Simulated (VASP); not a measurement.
Ca3MgS4:

```xyz
64
Lattice="11.0408 0.0000 0.0000 0.0000 11.0408 0.0000 0.0000 0.0000 11.0408" Properties=species:S:1:pos:R:3 pbc="T T T"
S     2.7697   11.0177    0.0367
S     2.7666   11.0209    5.5386
S     2.7756    5.4858   10.9857
S     2.7545    5.4960    5.4962
S     8.2783   11.0320    0.0183
S     8.2882   11.0364    5.5083
S     8.2760    5.4793   11.0380
S     8.2763    5.4977    5.5080
S    11.0198    2.7884   11.0110
S     0.0020    2.7699    5.5130
S    11.0319    8.2950    0.0234
S    11.0212    8.2652    5.5301
S     5.5399    2.7100   11.0295
S     5.5424    2.7102    5.5184
S     5.5235    8.2867   11.0343
S     5.5364    8.2913    5.5065
S     0.0102   11.0370    2.7443
S    11.0298   11.0144    8.2578
S    11.0354    5.5324    2.7484
S    11.0140    5.5089    8.2833
S     5.5247   11.0357    2.7373
S     5.5063    0.0079    8.2714
S     5.4904    5.5540    2.7415
S     5.5189    5.5229    8.2690
S     2.7475    2.7559    2.7592
S     2.7171    2.7676    8.2757
S     2.7648    8.2958    2.7621
S     2.7617    8.2884    8.3112
S     8.2768    2.7408    2.7464
S     8.2629    2.7571    8.2659
S     8.2805    8.2556    2.7610
S     8.2846    8.2737    8.2686
Ca   11.0201    0.0058   11.0278
Ca   11.0388    0.0015    5.5239
Ca    0.0015    5.5475   11.0344
Ca    0.0100    5.5349    5.5060
Ca    5.5153    5.5321    0.0123
Ca    2.7470    2.7814    0.0005
Ca    2.7164    8.2840    5.5152
Ca    8.2837    2.7610   11.0342
Ca    8.3037    2.7431    5.5161
Ca    8.3006    8.2627    0.0036
Ca    8.3072    8.2702    5.4937
Ca    2.7810   11.0270    2.7487
Ca    2.7434   11.0145    8.2899
Ca    2.7703    5.4939    8.2964
Ca    8.2906   11.0361    2.7855
Ca    8.2875    0.0073    8.2405
Ca    8.2938    5.5472    2.7994
Ca    8.2716    5.5259    8.2776
Ca   11.0049    2.7536    8.2875
Ca    0.0152    8.2824    2.7614
Ca    0.0022    8.2293    8.2627
Ca    5.4988    2.7700    2.7552
Ca    5.5263    2.7428    8.2653
Ca    5.5148    8.2796    2.7422
Mg    5.5063    0.0369    0.0122
Mg    5.5115   11.0299    5.5218
Mg    5.5514    5.4987    5.5070
Mg    2.7441    2.7377    5.5171
Mg    2.7413    8.2442    0.0113
Mg    2.8222    5.5145    2.7710
Mg    0.0122    2.7457    2.7693
Mg    5.5426    8.2912    8.2839
```

```yaml
Program: VASP 6.6.1
Task: relaxation of volume and atoms at fixed shape
Functional: PBEsol
Potentials_or_basis: VASP PAW PBE potentials, release 64 (S, Ca_sv, Mg)
Cutoff: 600 eV
k_mesh: 1 × 1 × 1, shifted
Occupations: fermi-dirac, width 0.05 eV
Spin: no spin polarisation
```

At the start: pressure 0.6 GPa; volume 21.03 Å³/atom.

**Question.** How do energy, volume and symmetry change on relaxing?

**Answer.** Over 10 steps the energy falls by 20.7 meV/atom and the volume is 21.10 Å³/atom (+0.3 %); space group P1 (No. 1, to 0.1 Å) before and after.

Step by step:
```
step  energy change (eV)  largest force (eV/Å)  pressure (GPa)  volume (Å³)
   1              0.0000                1.2034            0.61      1345.87
   2             -0.6836                0.7235           -0.32      1361.47
   3             -1.0264                0.2664           -1.35      1381.69
   4             -1.2650                0.1907            0.36      1344.05
   5             -1.2662                0.1940            0.25      1346.42
   6             -1.3021                0.1258            0.13      1348.93
   7             -1.3149                0.0679            0.02      1351.56
   8             -1.3201                0.0508           -0.02      1352.34
   9             -1.3229                0.0368           -0.07      1353.39
  10             -1.3240                0.0211            0.08      1350.39
```

Final structure:
```
S Ca Mg
1.0
    11.05317    0.00000    0.00000
     0.00000   11.05317    0.00000
     0.00000    0.00000   11.05317
S Ca Mg
32 24 8
Direct
  0.25926 0.99246 0.00083
  0.26073 0.00639 0.49939
  0.25153 0.50653 0.00769
  0.26038 0.49190 0.49146
  0.74023 0.99909 0.99964
  0.73953 0.99992 0.49947
  0.74834 0.50016 0.00008
  0.74054 0.49870 0.49885
  0.00085 0.24917 0.00695
  0.00811 0.24920 0.49204
  0.00771 0.75042 0.99972
  0.00154 0.74932 0.49960
  0.49818 0.24159 0.99948
  0.49127 0.24689 0.49955
  0.49158 0.75852 0.99119
  0.49887 0.75218 0.50812
  0.00105 0.00718 0.24985
  0.99977 0.99940 0.74950
  0.00802 0.49199 0.25025
  0.00047 0.49940 0.74872
  0.49958 0.99957 0.25085
  0.49963 0.99130 0.74791
  0.49280 0.49975 0.25794
  0.49921 0.50738 0.74067
  0.24148 0.25795 0.25678
  0.24913 0.24977 0.74308
  0.25021 0.74132 0.24291
  0.25702 0.74826 0.75733
  0.75820 0.25033 0.25019
  0.74926 0.24933 0.74892
  0.75022 0.74891 0.24909
  0.74284 0.74918 0.75039
  0.00150 0.99974 0.00074
  0.00199 0.00137 0.49859
  0.00241 0.49976 0.00175
  0.00361 0.49715 0.49742
  0.49778 0.50269 0.99924
  0.24983 0.24958 0.00238
  0.25373 0.74806 0.50004
  0.74917 0.24855 0.00067
  0.74765 0.24926 0.49841
  0.74683 0.75063 0.99876
  0.74611 0.74942 0.50077
  0.25192 0.00093 0.25026
  0.25329 0.99791 0.75020
  0.25205 0.49994 0.74797
  0.74859 0.00070 0.24966
  0.74609 0.99822 0.74944
  0.74995 0.49852 0.25055
  0.74736 0.50030 0.74829
  0.00056 0.24944 0.74815
  0.00259 0.74833 0.24870
  0.00139 0.74945 0.75066
  0.49671 0.24942 0.25205
  0.49786 0.24744 0.74716
  0.49792 0.75011 0.25004
  0.49800 0.99712 0.99851
  0.49853 0.99907 0.50187
  0.49758 0.49902 0.49957
  0.25206 0.25043 0.49672
  0.25310 0.74934 0.99993
  0.25096 0.49812 0.25158
  0.00314 0.25144 0.25123
  0.49830 0.75201 0.74914
```

Caveat: the k points lie up to 0.57 Å⁻¹ apart in the final cell; the PAW data sets were made with another functional, which shifts forces and pressure a little.

Time and hardware: the PBEsol cell relaxation behind this (64 atoms in its input) needed 17 min (wall time) on one NVIDIA H100 GPU, with one MPI rank of AMD EPYC 7R13 (Zen 3). The command was `mpirun -np 1 vasp_std > vasp.out`. The host and GPU were shared with other jobs.
